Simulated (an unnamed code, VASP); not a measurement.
**AgPAu3: VASP beside the unnamed code**

```xyz
5
Lattice="4.7332 0.0000 0.0000 0.0000 4.7332 0.0000 0.0000 0.0000 4.7332" Properties=species:S:1:pos:R:3 pbc="T T T"
Ag    0.0000    0.0000    0.0000
P     2.3666    2.3666    2.3666
Au    0.0000    2.3666    2.3666
Au    2.3666    0.0000    2.3666
Au    2.3666    2.3666    0.0000
```

Change from the starting cell: species swapped into the Mn3SnN type (Pm-3m, No. 221).

Alike in both runs: functional PBE; k mesh 4 × 4 × 4; occupations gaussian, width 0.1 eV; no spin polarisation.

The unnamed code relaxed the structure, and its values are those at the end. VASP's run is a single point on that final structure, the one shown.

```csv
,VASP,unnamed code
version,VASP 6.6.1,unnamed code
potentials or method,"VASP PAW PBE potentials, release 64 (Ag, P, Au)","scalar-relativistic, plane waves, PAW"
plane-wave cutoff (eV),520,420
valence electrons in the cell,49,81
```

The unnamed code gave:

```
gap on the k mesh at the Fermi level (eV) : none
pressure (GPa)                            : 0.0
```

**Question.** Estimate VASP's values.

**Answer.** gap on the k mesh at the Fermi level (eV): none; pressure (GPa): -0.1.

A gap of «none» marks a metal or a gap that the smearing closes. VASP's potentials hold 49 valence electrons a cell and the unnamed code's 81, so a difference there can come from the potentials and not from the codes.

Spin-orbit coupling is off throughout.

How long it took:

- unnamed code: 12 s of wall time on 1 thread of an Arm Neoverse V2, started by `dft run input.yaml --threads 1 --pin off --max-ram 2048MiB --backend cpu --events-out ev --progress --plain --runs-dir out`.

Each run was timed once on a shared host, so it is rough. The unnamed code's time covers its whole relaxation, of 5 steps. The unnamed code was a development build.
